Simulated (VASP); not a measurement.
# Hf7AuO16 (a cell with a defect) in VASP: notebook, part 2 of 3

VASP 6.6.1. The steps go on from the part before.

### 3 Electric field gradients, PBE

Contents of INCAR:

```
  PREC = Accurate
  ENCUT = 520
  EDIFF = 1E-8
  ISMEAR = -1
  SIGMA = 0.01
  LREAL = Auto
  LASPH = T
  NELM = 100
  ALGO = Normal
  ISIF = 2
  LWAVE = F
  LCHARG = F
  GGA = PE
  LEFG = T
  NELECT = 178.0
  NBANDS = 106
```

Contents of KPOINTS:

```
regular mesh
0
Gamma
  3 3 3
```

Contents of POSCAR:

```
Hf7AuO16
1.0
    0.0000000000      5.1150000000      5.1150000000
    5.1150000000      0.0000000000      5.1150000000
    5.1150000000      5.1150000000      0.0000000000
Au Hf O
1 7 16
Direct
    0.0000000000      0.0000000000      0.0000000000
    0.0000000000      0.0000000000      0.5000000000
    0.0000000000      0.5000000000      0.0000000000
    0.0000000000      0.5000000000      0.5000000000
    0.5000000000      0.0000000000      0.0000000000
    0.5000000000      0.0000000000      0.5000000000
    0.5000000000      0.5000000000      0.0000000000
    0.5000000000      0.5000000000      0.5000000000
    0.1250000000      0.1250000000      0.1250000000
    0.1250000000      0.1250000000      0.6250000000
    0.1250000000      0.6250000000      0.1250000000
    0.1250000000      0.6250000000      0.6250000000
    0.6250000000      0.1250000000      0.1250000000
    0.6250000000      0.1250000000      0.6250000000
    0.6250000000      0.6250000000      0.1250000000
    0.6250000000      0.6250000000      0.6250000000
    0.3750000000      0.3750000000      0.3750000000
    0.3750000000      0.3750000000      0.8750000000
    0.3750000000      0.8750000000      0.3750000000
    0.3750000000      0.8750000000      0.8750000000
    0.8750000000      0.3750000000      0.3750000000
    0.8750000000      0.3750000000      0.8750000000
    0.8750000000      0.8750000000      0.3750000000
    0.8750000000      0.8750000000      0.8750000000
```

Potentials or basis: VASP PAW PBE potentials, release 64 (Au, Hf_pv, O).

Started as:

```sh
> cat potpaw_PBE.64/Au/POTCAR potpaw_PBE.64/Hf_pv/POTCAR potpaw_PBE.64/O/POTCAR > POTCAR
> mpirun -np 1 vasp_std > vasp.out
```

OUTCAR:

```text
PREC = Accurate
   ENCUT = 520
   EDIFF = 1E-8
   ISMEAR = -1
   LREAL = Auto
   LASPH = T
   NELM = 100
   ISIF = 2
   GGA = PE
   NELECT = 178.0

 ion  position               nearest neighbor table
   1  0.000  0.000  0.000-   9 2.21  10 2.21  11 2.21  13 2.21  20 2.21  22 2.21  23 2.21  24 2.21
                             5 3.62   2 3.62   3 3.62   2 3.62   4 3.62   6 3.62   3 3.62   4 3.62
   2  0.000  0.000  0.500-   9 2.21  10 2.21  12 2.21  14 2.21  19 2.21  21 2.21  23 2.21  24 2.21
                             6 3.62   1 3.62   4 3.62   1 3.62   3 3.62   5 3.62   3 3.62   4 3.62
   3  0.000  0.500  0.000-   9 2.21  11 2.21  12 2.21  15 2.21  18 2.21  21 2.21  22 2.21  24 2.21
                             7 3.62   1 3.62   4 3.62   2 3.62   4 3.62   8 3.62   1 3.62   2 3.62
   4  0.000  0.500  0.500-  10 2.21  11 2.21  12 2.21  16 2.21  17 2.21  21 2.21  22 2.21  23 2.21
                             8 3.62   2 3.62   3 3.62   1 3.62   3 3.62   7 3.62   1 3.62   2 3.62
   5  0.500  0.000  0.000-   9 2.21  13 2.21  14 2.21  15 2.21  18 2.21  19 2.21  20 2.21  24 2.21
                             7 3.62   1 3.62   6 3.62   2 3.62   6 3.62   8 3.62   3 3.62   7 3.62
   6  0.500  0.000  0.500-  10 2.21  13 2.21  14 2.21  16 2.21  17 2.21  19 2.21  20 2.21  23 2.21
                             8 3.62   2 3.62   5 3.62   1 3.62   5 3.62   7 3.62   4 3.62   7 3.62
   7  0.500  0.500  0.000-  11 2.21  13 2.21  15 2.21  16 2.21  17 2.21  18 2.21  20 2.21  22 2.21
                             8 3.62   3 3.62   5 3.62   4 3.62   6 3.62   8 3.62   1 3.62   5 3.62
   8  0.500  0.500  0.500-  12 2.21  14 2.21  15 2.21  16 2.21  17 2.21  18 2.21  19 2.21  21 2.21
                             7 3.62   4 3.62   6 3.62   3 3.62   5 3.62   7 3.62   2 3.62   5 3.62
   9  0.125  0.125  0.125-   1 2.21   2 2.21   3 2.21   5 2.21
  10  0.125  0.125  0.625-   1 2.21   2 2.21   4 2.21   6 2.21
  11  0.125  0.625  0.125-   1 2.21   3 2.21   4 2.21   7 2.21
  12  0.125  0.625  0.625-   2 2.21   3 2.21   4 2.21   8 2.21
  13  0.625  0.125  0.125-   1 2.21   5 2.21   6 2.21   7 2.21
  14  0.625  0.125  0.625-   2 2.21   5 2.21   6 2.21   8 2.21
[... 8 lines left out ...]
  23  0.875  0.875  0.375-   1 2.21   2 2.21   4 2.21   6 2.21
  24  0.875  0.875  0.875-   1 2.21   2 2.21   3 2.21   5 2.21

  LATTYP: Found a face centered cubic cell.
 ALAT       =    10.2300000000

  Lattice vectors:

 A1 = (   0.0000000000,   5.1150000000,   5.1150000000)
 A2 = (   5.1150000000,   0.0000000000,   5.1150000000)
 A3 = (   5.1150000000,   5.1150000000,   0.0000000000)

Analysis of symmetry for initial positions (statically):
=====================================================================
 Subroutine PRICEL returns:
 Original cell was already a primitive cell.

 Routine SETGRP: Setting up the symmetry group for a
 face centered cubic supercell.

 Subroutine GETGRP returns: Found 48 space group operations
 (whereof 48 operations were pure point group operations)
 out of a pool of 48 trial point group operations.

The static configuration has the point symmetry O_h .

Analysis of symmetry for dynamics (positions and initial velocities):
=====================================================================
 Subroutine PRICEL returns:
 Original cell was already a primitive cell.

 Routine SETGRP: Setting up the symmetry group for a
 face centered cubic supercell.

 Subroutine GETGRP returns: Found 48 space group operations
 (whereof 48 operations were pure point group operations)
 out of a pool of 48 trial point group operations.

The dynamic configuration has the point symmetry O_h .

 Subroutine INISYM returns: Found 48 space group operations
 (whereof 48 operations are pure point group operations),
 and found     1 'primitive' translations

[... 164 lines left out ...]

 E-fermi :   5.6157     XC(G=0): -11.7630

 val. band max:        5.6146536967   @ k =   0.3333   0.3333   0.0000
 cond. band min:       5.6169533847   @ k =   0.3333   0.0000   0.0000
 fundamental gap:      0.0022996880
 Fermi energy:         5.6157177586

 k-point     1 :       0.0000    0.0000    0.0000
  band No.  band energies     occupation
      1     -26.1582      2.00000
      2     -26.1582      2.00000
      3     -26.1582      2.00000
      4     -25.9983      2.00000
      5     -25.8940      2.00000
      6     -25.8940      2.00000
[... 405 lines left out ...]
    100       8.8510      0.00000
    101       9.0069      0.00000
 [bands above 101 left out]

------------------------ aborting loop because EDIFF is reached ----------------------------------------

  FORCE on cell =-STRESS in cart. coord.  units (eV):
  Direction    XX          YY          ZZ          XY          YZ          ZX
  --------------------------------------------------------------------------------------
  -------------------------------------------------------------------------------------
  Total        6.9475463      6.9475463      6.9475463     -0.0000000      0.0000000     -0.0000000
  in kB       41.5886787     41.5886787     41.5886787     -0.0000000      0.0000000     -0.0000000
  external PRESSURE =      41.5886787 kB  Pullay stress =       0.0000000 kB

 VOLUME and BASIS-vectors are now :
 -----------------------------------------------------------------------------
  energy-cutoff  :      520.00
  volume of cell :      267.65
      direct lattice vectors                 reciprocal lattice vectors
     0.000000000  5.115000000  5.115000000    -0.097751711  0.097751711  0.097751711
     5.115000000  0.000000000  5.115000000     0.097751711 -0.097751711  0.097751711
     5.115000000  5.115000000  0.000000000     0.097751711  0.097751711 -0.097751711

 POSITION                                       TOTAL-FORCE (eV/Angst)
 -----------------------------------------------------------------------------------
      0.00000      0.00000      0.00000        -0.000000     -0.000000      0.000000
      2.55750      2.55750      0.00000        -0.000000     -0.000000      0.000000
      2.55750      0.00000      2.55750        -0.000000     -0.000000      0.000000
      5.11500      2.55750      2.55750        -0.000000     -0.000000     -0.000000
      0.00000      2.55750      2.55750        -0.000000     -0.000000     -0.000000
      2.55750      5.11500      2.55750        -0.000000     -0.000000      0.000000
[... 16 lines left out ...]
      6.39375      6.39375      8.95125         1.069248      1.069248     -1.069248
      8.95125      8.95125      8.95125        -1.069248     -1.069248     -1.069248
 -----------------------------------------------------------------------------------
    total drift:                                0.000000      0.000000      0.000000

  FREE ENERGIE OF THE ION-ELECTRON SYSTEM (eV)
  ---------------------------------------------------
  free  energy   TOTEN  =      -216.2650846912 eV

  energy  without entropy=     -216.2487819143  energy(sigma->0) =     -216.25693330

 Electric field gradients (V/A^2)
---------------------------------------------------------------------
 ion       V_xx      V_yy      V_zz      V_xy      V_xz      V_yz
---------------------------------------------------------------------
   1      -0.000    -0.000    -0.000     0.000     0.000     0.000
   2      -1.717    -1.717     3.435   -33.477    -0.000    -0.000
   3      -1.717     3.435    -1.717    -0.000   -33.477    -0.000
   4       3.434    -1.717    -1.717    -0.000    -0.000    33.476
   5       3.435    -1.717    -1.717    -0.000    -0.000   -33.477
   6      -1.717     3.434    -1.717    -0.000    33.476    -0.000
[... 16 lines left out ...]
  23      -0.000    -0.000     0.000    20.199   -20.195   -20.195
  24       0.000     0.000     0.000    20.199    20.199    20.199
---------------------------------------------------------------------

 Electric field gradients after diagonalization (V/A^2)
 (convention: |V_zz| > |V_xx| > |V_yy|)
----------------------------------------------------------------------
 ion       V_xx      V_yy      V_zz     asymmetry (V_yy - V_xx)/ V_zz
----------------------------------------------------------------------
   1      -0.000    -0.000     0.000       0.000
   2      31.760     3.435   -35.194       0.805
   3      31.760     3.435   -35.194       0.805
   4      31.759     3.434   -35.193       0.805
   5      31.760     3.435   -35.194       0.805
   6      31.759     3.434   -35.193       0.805
[... 16 lines left out ...]
  23     -20.199   -20.193    40.392       0.000
  24     -20.199   -20.199    40.398       0.000
----------------------------------------------------------------------

           NMR quadrupolar parameters

 Cq : quadrupolar parameter    Cq=e*Q*V_zz/h
 eta: asymmetry parameters     (V_yy - V_xx)/ V_zz
 Q  : nuclear electric quadrupole moment in mb (millibarn)
----------------------------------------------------------------------
 ion       Cq(MHz)       eta       Q (mb)
----------------------------------------------------------------------
   1       0.000       0.000       1.000
   2      -0.085       0.805       1.000
   3      -0.085       0.805       1.000
   4      -0.085       0.805       1.000
   5      -0.085       0.805       1.000
   6      -0.085       0.805       1.000
[... 16 lines left out ...]
  23       0.098       0.000       1.000
  24       0.098       0.000       1.000
----------------------------------------------------------------------
```

Run time: 6.1 min. Hardware: 1 thread of Intel Xeon Platinum 8259CL at 2.50GHz (Skylake/Cascade Lake), shared host; peak memory 0.43 GiB.

What came out:

```yaml
Free_energy: -216.2651 eV
Largest_force: 1.852 eV/Å
Largest_electric_field_gradient_by_atom: Au -0.0; Hf -35.2, -0.0 (each value once); O +40.4, +3.2 (each value once) V/Å²
```

Forces in eV/Å, atoms in the order of the input:
```
Au   0.000  0.000  0.000
Hf   0.000  0.000  0.000
Hf   0.000  0.000  0.000
Hf   0.000  0.000  0.000
Hf   0.000  0.000  0.000
Hf   0.000  0.000  0.000
Hf   0.000  0.000  0.000
Hf   0.000  0.000  0.000
O    1.069  1.069  1.069
O   -1.069 -1.069  1.069
O   -1.069  1.069 -1.069
O   -0.154  0.154  0.154
O    1.069 -1.069 -1.069
O    0.154 -0.154  0.154
O    0.154  0.154 -0.154
O   -0.154 -0.154 -0.154
O    0.154  0.154  0.154
O   -0.154 -0.154  0.154
O   -0.154  0.154 -0.154
O   -1.069  1.069  1.069
O    0.154 -0.154 -0.154
O    1.069 -1.069  1.069
O    1.069  1.069 -1.069
O   -1.069 -1.069 -1.069
```

Electric field gradients, principal values (V/Å²):
```
atom    least   middle  greatest (by size)
1 Au    0.000    0.000               0.000
2 Hf    3.435   31.760             -35.194
3 Hf    3.435   31.760             -35.194
4 Hf    3.434   31.759             -35.193
5 Hf    3.435   31.760             -35.194
6 Hf    3.434   31.759             -35.193
7 Hf    3.434   31.759             -35.193
8 Hf    0.000    0.000              -0.001
 9 O  -20.199  -20.199              40.398
10 O  -20.193  -20.199              40.392
11 O  -20.193  -20.199              40.392
12 O   -1.608   -1.614               3.221
13 O  -20.193  -20.199              40.392
14 O   -1.608   -1.614               3.221
15 O   -1.608   -1.614               3.221
16 O   -1.614   -1.614               3.227
17 O   -1.614   -1.614               3.227
18 O   -1.608   -1.614               3.221
19 O   -1.608   -1.614               3.221
20 O  -20.193  -20.199              40.392
21 O   -1.608   -1.614               3.221
22 O  -20.193  -20.199              40.392
23 O  -20.193  -20.199              40.392
24 O  -20.199  -20.199              40.398
```

Caveat: the cell carries a net charge on a neutralising background, which shifts energy and pressure; the cell is charged against a uniform background, so pressure and absolute levels hang on convention; without QUAD_EFG the Cq values of the log hold for a quadrupole moment of 1 mb, not for the nuclei; spin-orbit coupling is left out, which moves the levels of the heavy elements.

(Part 2 of 3 ends here.)
